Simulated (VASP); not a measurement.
Write the native input for VASP 6.6.1 that does the following.

```
Task                   : single point
Functional             : PBE
Potentials or basis    : VASP PAW PBE potentials, release 64 (Zn, O)
Cutoff                 : 600 eV
k mesh                 : 1 × 1 × 2
Occupations            : fermi-dirac, width 0.01 eV
Spin                   : no spin polarisation
Dipole correction      : no
Further INCAR settings : ALGO = Normal; EDIFF = 1e-06; NBANDS = 86
```

The structure of ZnO (ZnO (P6_3mc)) lies in POSCAR:

```
ZnO
1.0
    6.5598299800      0.0000000000      0.0000000000
   -3.2799149900      5.6809794100      0.0000000000
    0.0000000000      0.0000000000      5.2940484800
Zn O
8 8
Direct
    0.3349492311      0.1650003090      0.4998021017
    0.3349492311      0.6650003090      0.4998021017
    0.8349492311      0.1650003090      0.4998021017
    0.8349492311      0.6650003090      0.4998021017
    0.1650003090      0.3349492311      0.9998021017
    0.1650003090      0.8349492311      0.9998021017
    0.6650003090      0.3349492311      0.9998021017
    0.6650003090      0.8349492311      0.9998021017
    0.3325440422      0.1675064177      0.8805078983
    0.1675064177      0.3325440422      0.3805078983
    0.3325440422      0.6675064177      0.8805078983
    0.1675064177      0.8325440422      0.3805078983
    0.8325440422      0.1675064177      0.8805078983
    0.6675064177      0.3325440422      0.3805078983
    0.8325440422      0.6675064177      0.8805078983
    0.6675064177      0.8325440422      0.3805078983
```

These files were run (other wordings do the same):

INCAR

```
SYSTEM = ZnO
PREC = Accurate ; ENCUT = 600
EDIFF = 1E-6 ; ISMEAR = -1
SIGMA = 0.01 ; LREAL = .False.
LASPH = .True. ; NELM = 120
ALGO = Normal ; ISIF = 2
LWAVE = .False. ; LCHARG = .False.
GGA = PE ; NBANDS = 86
GGA_COMPAT = .False.
```

KPOINTS

```
Automatic mesh
0
Gamma
  1 1 2
  0 0 0
```

Potentials or basis: VASP PAW PBE potentials, release 64 (Zn, O).

The run is started by

```bash
$ cat potpaw_PBE.64/Zn/POTCAR potpaw_PBE.64/O/POTCAR > POTCAR
$ mpirun -np 1 vasp_std > vasp.out
```

Results of the run:

```yaml
Pressure: 2.0 GPa
Largest_force: 0.196 eV/Å
Band_gap_on_the_k_mesh: 0.61 eV
```

Caveat: the k points lie up to 1.11 Å⁻¹ apart.

Wall time 2.1 min on 1 thread of AMD EPYC 7R13, with other jobs on the host, peak memory 0.3 GiB.
